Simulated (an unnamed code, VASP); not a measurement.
One calculation of N, two programs

```
N
1.0
     3.48384    0.00000    0.00000
    -1.74192    3.01710    0.00000
     0.00000    0.00000    6.36120
N
2
Direct
  0.33333 0.66667 0.25000
  0.66667 0.33333 0.75000
```

Change from the starting cell: strain -0.040 along x and y, +0.080 along z, atoms carried along.

Alike in both runs: task single point; functional r2SCAN; k mesh 6 × 6 × 4; occupations gaussian, width 0.05 eV; collinear spin.

|  | VASP | unnamed code |
| --- | --- | --- |
| version | VASP 6.6.1 | unnamed code |
| potentials or method | VASP PAW PBE potentials, release 64 (N) | scalar-relativistic, plane waves, PAW |
| plane-wave cutoff (eV) | 520 | 500 |
| valence electrons in the cell | 10 | 10 |

|  | VASP | unnamed code | unnamed code less VASP |
| --- | --- | --- | --- |
| gap on the k mesh at the Fermi level (eV) | 3.81 | 3.80 | -0.004 |
| least direct gap on the mesh (eV) | 3.81 | 3.80 | -0.004 |
| pressure (GPa) | 0.2 | 0.4 | +0.16 |
| traceless stress, the component that is largest in VASP (GPa) | -0.27 | -0.27 | +0.002 |
| net moment per atom (μB) | 3.00 | 3.00 | 0.000 |
| size of the moment on the site where the two differ most (μB) | 1.99 | 2.89 | +0.897 |

VASP's potentials were made for PBE, not for r2SCAN. Site moments also hang on the region over which each program counts them. The unnamed code's warnings: stability check not made.

Run times:

|  | VASP | unnamed code |
| --- | --- | --- |
| wall time | not given | 11 s |
| run on | 1 core | 1 thread |
| processor | Intel Xeon Platinum 8488C (Sapphire Rapids) | Arm Neoverse V1 |
| launch command | `mpirun -np 1 vasp_std > vasp.out` | `dft run input.yaml --threads 1 --pin off --max-ram 2560MiB --backend cpu --events-out ev --progress --plain --runs-dir out` |

Each time is that of a single run on a host shared with other jobs, which can slow it. A time includes anything else that the run computed. The unnamed code was a development build.
